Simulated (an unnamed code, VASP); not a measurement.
# One calculation of SiHgRh, two programs

File INCAR:

```
ALGO     = Normal         # electronic algorithm
EDIFF    = 1E-6           # SCF threshold, eV
EDIFFG   = -0.04          # ionic threshold
ENCUT    = 600            # plane-wave cutoff, eV
GGA      = PE             # functional
IBRION   = 2              # ionic algorithm
ISIF     = 3              # what is computed and relaxed
ISMEAR   = 0              # smearing method
LASPH    = T              # aspherical terms in the spheres
LCHARG   = F              # write CHGCAR
LREAL    = F              # projectors in reciprocal space
LWAVE    = F              # write WAVECAR
NELM     = 60             # most SCF steps
NSW      = 90             # ionic steps
PREC     = Accurate       # precision mode
SIGMA    = 0.1            # smearing width, eV
```

KPOINTS

```
k-points
0
Gamma
  6 6 6
```

File POSCAR:

```
SiHgRh
1.0
    4.4631429917      0.0000000000      0.0000000000
   -2.2315714959      3.8651952116      0.0000000000
    0.0000000000      0.0000000000      2.8652354876
Si Hg Rh
1 1 1
Direct
    0.3333333333      0.6666666667      0.5000000000
    0.0000000000      0.0000000000      0.5000000000
    0.6666666667      0.3333333333      0.0000000000
```

Input for the unnamed code:

```yaml
crystal:
  lattice:
    - [4.4631429917, 0.0, 0.0]
    - [-2.2315714959, 3.8651952116, 0.0]
    - [0.0, 0.0, 2.8652354876]
  atoms:
    - { symbol: Si, position: [0.3333333333, 0.6666666667, 0.5] }
    - { symbol: Hg, position: [0.0, 0.0, 0.5] }
    - { symbol: Rh, position: [0.6666666667, 0.3333333333, 0.0] }
basis:
  ecutwfc: 420
kpoints:
  mp_grid: { grid: [6, 6, 6] }
hamiltonian:
  xc: pbe
scf:
  occupations: { method: gaussian, width: 0.1 }
  lower_state_search: "off"
output:
  forces: true
  stress: true
  eigenvalues: true
relax:
  adjacent_minimum: "off"
  f_tol: 0.04
  max_steps: 70
  cell: { stress_tol: 0.4 }
```

Change from the starting cell: species swapped into the CeNiAs type (P-6m2, No. 187).

Alike in both runs: task relaxation of cell and atoms; functional PBE; k mesh 6 × 6 × 6; occupations gaussian, width 0.1 eV; no spin polarisation.

|  | VASP | unnamed code |
| --- | --- | --- |
| version | VASP 6.6.1 | unnamed code |
| potentials or method | VASP PAW PBE potentials, release 64 (Si, Hg, Rh_pv) | scalar-relativistic, plane waves, PAW |
| plane-wave cutoff (eV) | 600 | 420 |
| valence electrons in the cell | 31 | 41 |

```csv
,VASP,unnamed code,unnamed code less VASP
"gap on the k mesh at the Fermi level, each at its own relaxed structure (eV)",none,none,-
relaxed volume (Å³/atom),16.63,16.49,-0.135
relaxed length of the cell vector where the two differ most in proportion (Å),4.466,4.446,-0.0195
```

A gap of «none» marks a metal or a gap that the smearing closes. VASP's potentials hold 31 valence electrons a cell and the unnamed code's 41, so a difference there can come from the potentials and not from the codes.

The k mesh is coarse, so the values compare programs but aren't converged. Neither program's run includes spin-orbit coupling.

Time and hardware:

|  | unnamed code | VASP |
| --- | --- | --- |
| wall time | 14 s | not given |
| run on | 1 thread | 1 core |
| processor | Arm Neoverse V2 | Intel Xeon 8259CL |
| launch command | `dft run input.yaml --threads 1 --pin off --max-ram 2560MiB --backend cpu --events-out ev --progress --plain --runs-dir out` | `mpirun -np 1 vasp_std > vasp.out` |

Each time is that of a single run on a host shared with other jobs, which can slow it. The unnamed code's time covers its whole relaxation, of 4 steps. The unnamed code was a development build. These times show the scale of the cost.
